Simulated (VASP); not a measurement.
The system is SiC3.

```xyz
4
Lattice="1.4154 0.8172 4.6701 -1.4154 0.8172 4.6701 0.0000 -1.6344 4.6701" Properties=species:S:1:pos:R:3 pbc="T T T"
C     1.4154    0.8172    4.7855
C     0.0000    0.0000    6.8504
C     0.0000    0.0000    5.3123
Si    0.0000    0.0000   12.2397
```

Base run:

* Program: VASP 6.6.1
* Functional: HSE06
* Potentials or basis: VASP PAW PBE potentials, release 64 (C, Si)
* Cutoff: 520 eV
* k mesh: 8 × 8 × 8
* Occupations: gaussian, width 0.01 eV
* Spin: no spin polarisation

Its results: band gap on the k mesh 2.52 eV (least direct gap 4.31 eV); pressure -3.5 GPa; largest force 0.269 eV/Å.

**Question.** The run is repeated on the same cell with these changes: functional from HSE06 to PBE0. What comes out?

**Answer.** Band gap on the k mesh 3.26 eV (least direct gap 5.06 eV); pressure -3.7 GPa; largest force 0.273 eV/Å.

Caveats: the cell stands under tension; the PAW data sets were made with another functional, which shifts forces and pressure a little.

A k mesh can miss the band edges.

Wall-clock times with 4 atoms in the input: PBE0 single point, 81 min; HSE06 single point, 84 min. They ran on 4 MPI ranks of Intel Xeon 6975P-C (Granite Rapids). Launch command: `mpirun -np 4 vasp_std > vasp.out`. This isn't a like-for-like benchmark. The hosts were shared, so the times are rough.
